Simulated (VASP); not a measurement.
TiSi6Mo, 8 atoms in the cell. Symmetry: Pm-3, No. 200, cubic system. Conventional cell: a = 4.847 Å, b = 4.847 Å, c = 4.847 Å, α = 90.00°, β = 90.00°, γ = 90.00°. Within 3.6 Å of Ti (site symmetry m-3) lie 12 Si at 2.70 Å. Within 3.2 Å of Si (site symmetry mm2) lie 10 Si at 2.40 to 2.97 Å and 2 Ti at 2.70 Å and 2 Mo at 2.71 Å. Within 3.6 Å of Mo (site symmetry m-3) lie 12 Si at 2.71 Å. The cell was generated, and may not be a known phase.

* Program: VASP 6.6.1
* Task: single point
* Functional: PBE
* Potentials or basis: VASP PAW PBE potentials, release 64 (Ti_sv, Si, Mo_sv)
* Cutoff: 500 eV
* k mesh: 3 × 3 × 3
* Occupations: gaussian, width 0.2 eV
* Spin: no spin polarisation
* Dipole correction: no
* Further INCAR settings: ALGO = Normal; EDIFF = 1e-06; NBANDS = 35

Potentials or basis: VASP PAW PBE potentials, release 64 (Ti_sv, Si, Mo_sv).

Run with:

```bash
$ cat potpaw_PBE.64/Ti_sv/POTCAR potpaw_PBE.64/Si/POTCAR potpaw_PBE.64/Mo_sv/POTCAR > POTCAR
$ mpirun -np 1 vasp_std > vasp.out
```

Hardware: 1 thread of Intel(R) Xeon(R) Processor (Emerald Rapids) (shared host).

Estimate the wall time of this run.

Run time: 18 s on 1 thread of Intel(R) Xeon(R) Processor (Emerald Rapids) (shared host), peak memory 0.21 GiB. Counts: scf iterations 16, k points 4.
